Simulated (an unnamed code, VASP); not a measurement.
SiO2: VASP beside the unnamed code

```
Si O
1.0
     4.22704    0.00000    0.00000
     0.00000    4.22704    0.00000
     0.00000    0.00000    2.65550
Si O
2 4
Direct
  0.00000 0.00000 0.00000
  0.50000 0.50000 0.50000
  0.30725 0.30725 0.00000
  0.19275 0.80725 0.50000
  0.80725 0.19275 0.50000
  0.69275 0.69275 0.00000
```

Change from the starting cell: epitaxial_xy strain +1.0%.

Alike in both runs: task single point; functional HSE06; k mesh 4 × 4 × 6; no spin polarisation.

|  | VASP | unnamed code |
| --- | --- | --- |
| version | VASP 6.6.1 | unnamed code |
| potentials or method | VASP PAW PBE potentials, release 64 (Si, O) | plane waves, PAW |
| plane-wave cutoff (eV) | 520 | 420 |
| occupations | gaussian, width 0.01 eV | fixed |
| valence electrons in the cell | 32 | 32 |

```tsv
	VASP	unnamed code	unnamed code less VASP
gap on the k mesh at the Fermi level (eV)	7.47	7.49	+0.018
pressure (GPa)	-5.3	-5.3	+0.04
traceless stress, the component that is largest in VASP (GPa)	3.19	2.75	-0.438
rms of the force components (eV/Å)	0.022	0.030	+0.0086
```

Atom by atom the forces differ by 0.009 eV/Å (rms over components). The unnamed code's warnings: stress exchange threshold loose, stress scf threshold loose.

How long it took:

- unnamed code: 17 s of wall time on 1 NVIDIA H100 GPU, with 2 threads of an AMD EPYC 7R13 (Zen 3).

Each run was timed once on a shared host, so it is rough. A run may also have computed things that aren't shown. The unnamed code was a development build.
